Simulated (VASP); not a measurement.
# Al (P6_3/mmc) in VASP: notebook, part 2 of 2

VASP 6.6.1. The steps go on from the part before.

**3. Relaxation of shape and atoms at fixed volume, PBEsol+D3(BJ) (14.68 Å³/atom)**

This run uses another cell than the first one, of 14.68 Å³/atom.

INCAR reads:

```
PREC = Accurate
ENCUT = 600
EDIFF = 1E-6
ISMEAR = 0
SIGMA = 0.1
LREAL = F
LASPH = T
NELM = 80
ALGO = Fast
ISIF = 4
LWAVE = F
LCHARG = F
GGA = PS
IVDW = 12
IBRION = 2
NSW = 50
EDIFFG = -0.01
```

KPOINTS reads:

```
regular mesh
0
Gamma
  18 18 6
```

POSCAR reads:

```
Al
1.0
    2.7439365484      0.0000000000      0.0000000000
   -1.3719682742      2.3763187573      0.0000000000
    0.0000000000      0.0000000000      9.0051668187
Al
4
Direct
    0.0000000000      0.0000000000      0.0000000000
    0.3333333333      0.6666666667      0.2500000000
    0.0000000000      0.0000000000      0.5000000000
    0.6666666667      0.3333333333      0.7500000000
```

Potentials or basis: VASP PAW PBE potentials, release 64 (Al).

The run is started by

```console
> cat potpaw_PBE.64/Al/POTCAR > POTCAR
> mpirun -np 1 vasp_std > vasp.out
```

OUTCAR:

```text
PREC = Accurate
   ENCUT = 600
   EDIFF = 1E-6
   ISMEAR = 0
   LREAL = F
   LASPH = T
   NELM = 80
   ISIF = 4
   GGA = PS
   IVDW = 12
   IBRION = 2
   NSW = 50
   EDIFFG = -0.01
 IVDW          = 12

 ion  position               nearest neighbor table
   1  0.000  0.000  0.000-   2 2.75   4 2.75   4 2.75   2 2.75   4 2.75   2 2.75
   2  0.333  0.667  0.250-   1 2.75   3 2.75   1 2.75   3 2.75   1 2.75   3 2.75
   3  0.000  0.000  0.500-   2 2.75   4 2.75   4 2.75   2 2.75   4 2.75   2 2.75
   4  0.667  0.333  0.750-   1 2.75   3 2.75   1 2.75   3 2.75   1 2.75   3 2.75

  LATTYP: Found a hexagonal cell.
 ALAT       =     2.7439365484
 C/A-ratio  =     3.2818422219

  Lattice vectors:

 A1 = (   2.7439365484,   0.0000000000,   0.0000000000)
 A2 = (  -1.3719682742,   2.3763187573,   0.0000000000)
 A3 = (   0.0000000000,   0.0000000000,   9.0051668187)

Analysis of symmetry for initial positions (statically):
=====================================================================
 Subroutine PRICEL returns:
 Original cell was already a primitive cell.

 Routine SETGRP: Setting up the symmetry group for a
 hexagonal supercell.

 Subroutine GETGRP returns: Found 24 space group operations
[... 192 lines left out ...]
     10      20.9029      0.00000
[... 287 lines left out ...]
 k-point    24 :       0.3889    0.1111    0.0000
  band No.  band energies     occupation
      1       2.5552      2.00000
      2       4.2513      2.00000
      3       4.2588      2.00000
      4       5.2911      2.00000
      5       7.0848      2.00000
      6       7.0862      2.00000
      7       9.1523      1.50736
      8       9.8284      0.00000
      9      11.6597      0.00000
     10      11.8216      0.00000

 [... further k-points ...]

------------------------ aborting loop because EDIFF is reached ----------------------------------------

 Edisp (eV)   -1.42997

 E8    (eV) :    -0.9630

  FORCE on cell =-STRESS in cart. coord.  units (eV):
  Direction    XX          YY          ZZ          XY          YZ          ZX
  --------------------------------------------------------------------------------------
  -------------------------------------------------------------------------------------
  Total       2.36284     2.36284     2.34429     0.00000     0.00000     0.00000
  in kB      64.47256    64.47256    63.96642     0.00000     0.00000     0.00000
  external pressure =       64.30 kB  Pullay stress =        0.00 kB

 VOLUME and BASIS-vectors are now :
 -----------------------------------------------------------------------------
  energy-cutoff  :      600.00
  volume of cell :       58.72
      direct lattice vectors                 reciprocal lattice vectors
     2.743936548  0.000000000  0.000000000     0.364439914  0.210409483  0.000000000
    -1.371968274  2.376318757  0.000000000     0.000000000  0.420818965  0.000000000
     0.000000000  0.000000000  9.005166819     0.000000000  0.000000000  0.111047360

 POSITION                                       TOTAL-FORCE (eV/Angst)
 -----------------------------------------------------------------------------------
      0.00000      0.00000      0.00000         0.000000      0.000000      0.000000
     -0.00000      1.58421      2.25129        -0.000000      0.000000      0.000000
      0.00000      0.00000      4.50258         0.000000      0.000000      0.000000
      1.37197      0.79211      6.75388         0.000000     -0.000000     -0.000000
 -----------------------------------------------------------------------------------
    total drift:                                0.000000     -0.000000      0.000000

  FREE ENERGIE OF THE ION-ELECTRON SYSTEM (eV)
  ---------------------------------------------------
  free  energy   TOTEN  =       -17.5656643807 eV

  energy  without entropy=      -17.5577878608  energy(sigma->0) =      -17.56172612

 reached required accuracy - stopping structural energy minimisation
```

Run time: 29 s. Hardware: 1 thread of Intel Xeon 6975P-C (Granite Rapids), shared host; peak memory 0.25 GiB.

What came out:

* Free energy: -17.5657 eV
* Pressure after relaxing: 6.4 GPa
* Band gap on the k mesh: zero (bands 6 and 7 overlap by 5.69 eV)
* Dispersion energy per atom: -0.357 eV

Final structure:
```
Al
1.0
     2.74394    0.00000    0.00000
    -1.37197    2.37632    0.00000
     0.00000    0.00000    9.00517
Al
4
Direct
  0.00000 0.00000 0.00000
  0.33333 0.66667 0.25000
  0.00000 0.00000 0.50000
  0.66667 0.33333 0.75000
```

Levels at points of the mesh, in eV from the Fermi level:
```
           k point  band 2  band 3  band 4  band 5  band 6  band 7  band 8  band 9  band 10
(0.00, 0.00, 0.00)  -10.13  -10.13   -5.08   -4.59    3.60    3.61   11.67   11.68    11.70
(0.50, 0.00, 0.00)   -5.56   -4.22   -4.21   -3.41   -3.40    0.80    1.18    1.53     1.88
(0.00, 0.00, 0.50)  -11.49   -7.90   -7.90   -0.97   -0.97    8.75    8.75   11.95    11.96
(0.50, 0.00, 0.50)   -5.21   -5.09   -5.09   -1.96   -1.96   -1.25   -1.25    4.86     4.94
```

Caveat: the PAW data sets were made with another functional, which shifts forces and pressure a little.

**4. Relaxation of shape and atoms at fixed volume, PBEsol+D3(BJ) (15.15 Å³/atom)**

This run uses another cell than the first one, of 15.15 Å³/atom.

INCAR reads:

```
SYSTEM = Al
PREC = Accurate
ENCUT = 600
EDIFF = 1E-6
ISMEAR = 0
SIGMA = 0.1
LREAL = .FALSE.
LASPH = .TRUE.
NELM = 80
ALGO = Fast
ISIF = 4
LWAVE = .FALSE.
LCHARG = .FALSE.
GGA = PS
IVDW = 12
IBRION = 2
NSW = 50
EDIFFG = -0.01
```

KPOINTS reads:

```
Automatic mesh
0
G
  18 18 6
  0 0 0
```

POSCAR reads:

```
Al
1.0
    2.7728222137      0.0000000000      0.0000000000
   -1.3864111068      2.4013344772      0.0000000000
    0.0000000000      0.0000000000      9.0999650147
Al
4
Direct
    0.0000000000      0.0000000000      0.0000000000
    0.3333333333      0.6666666667      0.2500000000
    0.0000000000      0.0000000000      0.5000000000
    0.6666666667      0.3333333333      0.7500000000
```

The run is started by

```console
> cat potpaw_PBE.64/Al/POTCAR > POTCAR
> mpirun -np 1 vasp_std > vasp.out
```

Wall time 31 s (1 thread of Intel Xeon 6975P-C (Granite Rapids), shared host); peak memory 0.26 GiB.

The run converged. Its results:

```
Free energy                : -17.6203 eV
Pressure after relaxing    : 3.0 GPa
Band gap on the k mesh     : zero (bands 6 and 7 overlap by 5.62 eV)
Dispersion energy per atom : -0.346 eV
```

Final structure:
```
CELL_PARAMETERS angstrom
2.77282 0.00000 0.00000
-1.38641 2.40133 0.00000
0.00000 0.00000 9.09997
ATOMIC_POSITIONS crystal
Al 0.00000 0.00000 0.00000
Al 0.33333 0.66667 0.25000
Al 0.00000 0.00000 0.50000
Al 0.66667 0.33333 0.75000
```

Levels at points of the mesh, in eV from the Fermi level:
```csv
k point,band 4,band 5,band 6,band 7,band 8,band 9
"(0.00, 0.00, 0.00)",-4.95,-4.54,3.53,3.54,11.42,11.46
"(0.50, 0.00, 0.00)",-4.11,-3.39,-3.35,0.81,1.21,1.46
"(0.00, 0.00, 0.50)",-7.76,-0.96,-0.96,8.60,8.60,11.76
"(0.50, 0.00, 0.50)",-5.01,-1.93,-1.93,-1.23,-1.23,4.81
```

Caveat: the PAW data sets were made with another functional, which shifts forces and pressure a little.

**5. The runs side by side**

```tsv
cell	gap on the mesh (eV)	pressure (GPa)
relaxed from a = 2.714, b = 2.714, c = 8.908 Å, angles 90.0, 90.0, 120.0°, 4 atoms	none	10.5
relaxed from a = 2.744, b = 2.744, c = 9.005 Å, angles 90.0, 90.0, 120.0°, 4 atoms	none	6.4
relaxed from a = 2.773, b = 2.773, c = 9.100 Å, angles 90.0, 90.0, 120.0°, 4 atoms	none	3.0
```

Alike in all rows: task relaxation of shape and atoms at fixed volume; level PBEsol+D3(BJ); potentials or basis VASP PAW PBE potentials, release 64 (Al); no spin polarisation; k mesh 18 × 18 × 6; cutoff (eV) 600; smearing gaussian 0.1 eV.

Caveats: the PAW data sets were made with another functional, which shifts forces and pressure a little.

Total energies depend on the potentials used, so only differences within one code and one set of settings carry meaning.
